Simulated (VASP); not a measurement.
## CoO: single point with PBEsol

Crystal: CoO.

```xyz
2
Lattice="-1.4735 1.4735 2.0833 1.4735 -1.4735 2.0833 1.4735 1.4735 -2.0833" Properties=species:S:1:pos:R:3 pbc="T T T"
Co    0.0000    0.0000    0.0000
O     0.0000    0.0000    2.0833
```

* Program: VASP 6.6.1
* Task: single point
* Functional: PBEsol
* Potentials or basis: VASP PAW PBE potentials, release 64 (Co, O)
* Cutoff: 520 eV
* k mesh: 20 × 20 × 20
* Occupations: gaussian, width 0.1 eV
* Spin: collinear spin, ferromagnetic start
* Starting moments: [2.57, 0.32] μB
* Dipole correction: no
* Further INCAR settings: ALGO = Normal; EDIFF = 1e-07; NBANDS = 18

The pressure is -0.8 GPa. The net moment is 2.71 μB per cell, the site moments are Co +2.40; O +0.27 μB and the valence electrons inside the program's atomic spheres are Co 7.93; O 4.98.

Levels at points of the mesh, in eV from the Fermi level:
Spin up:
```csv
k point,band 5,band 6,band 7,band 8,band 9,band 10,band 11,band 12,band 13,band 14
"(0.00, 0.00, 0.00)",-3.24,-3.24,-3.15,-3.15,-3.15,1.20,16.76,18.45,18.45,18.45
"(0.50, 0.00, 0.00)",-2.29,-2.29,-1.73,0.29,0.29,4.99,9.81,13.66,13.67,21.14
"(0.50, 0.50, 0.00)",-4.17,-2.83,-2.19,-1.97,-1.97,6.16,10.03,11.79,16.31,16.32
"(0.50, 0.50, 0.50)",-4.17,-2.83,-2.19,-1.97,-1.97,6.16,10.03,11.79,16.31,16.31
```
Spin down:
```
           k point  band 3  band 4  band 5  band 6  band 7  band 8  band 9  band 10
(0.00, 0.00, 0.00)   -3.01   -3.01   -1.27   -1.27   -1.27   -0.27   -0.27     1.72
(0.50, 0.00, 0.00)   -5.27   -5.27   -0.16   -0.16    0.17    2.67    2.67     5.28
(0.50, 0.50, 0.00)   -4.36   -4.35   -2.57    0.15    0.15    0.26    0.86     6.95
(0.50, 0.50, 0.50)   -4.35   -4.35   -2.57    0.15    0.15    0.26    0.86     6.95
```

Run time: 7.8 min on 1 thread of Intel(R) Xeon(R) Platinum 8259CL CPU @ 2.50GHz (Skylake/Cascade Lake), on a shared host, peak memory 0.43 GiB.

Caveat: the PAW data sets were made with another functional, which shifts forces and pressure a little; a cell with one magnetic atom can't hold antiferromagnetic order, which such compounds often take; semilocal functionals often make such compounds metallic where correlation or magnetic order opens a gap, which also shifts bond lengths. With open d or f shells a metallic result of PBEsol can be an artefact of self-interaction; +U or a hybrid may open a gap.
